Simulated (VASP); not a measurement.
Input of a VASP 6.6.1 run:

The input INCAR:

```
PREC = Accurate ; ENCUT = 520
EDIFF = 1E-6 ; ISMEAR = 0
SIGMA = 0.1 ; LREAL = F
LASPH = T ; NELM = 80
ALGO = Fast ; ISIF = 2
LWAVE = F ; LCHARG = F
GGA = PS ; NBANDS = 20
```

Contents of KPOINTS:

```
regular mesh
0
Gamma
  26 26 26
```

POSCAR

```
Mn
1.0
    0.0000000000      2.0969531273      4.0789007025
    1.2774780038      0.0000000000      4.0789007025
    1.2774780038      2.0969531273      0.0000000000
Mn
2
Direct
    0.1170220311      0.1170220311      0.8829779689
    0.8829779689      0.8829779689      0.1170220311
```

Potentials or basis: VASP PAW PBE potentials, release 64 (Mn_pv).

Command:

```bash
$ cat potpaw_PBE.64/Mn_pv/POTCAR > POTCAR
$ mpirun -np 1 vasp_std > vasp.out
```

(1) What does it give for the largest force?

(2) Predict the pressure.

(3) Predict the band gap on the k mesh.

## Answers

(1) 0.742 eV/Å.

(2) 3.1 GPa.

(3) zero (bands 13 and 14 overlap by 2.36 eV).

Caveat: atoms lie so close that the PAW spheres overlap strongly, which falsifies energies and pressures; the stress differs along the axes, from -0 to 10 GPa; the PAW data sets were made with another functional, which shifts forces and pressure a little; the run has no spin polarisation.

The PBEsol single point behind this (2 atoms in its input) took 7 min of wall time on one MPI rank of Intel Xeon 6975P-C (Granite Rapids). The host was shared with other jobs, which can slow a run.
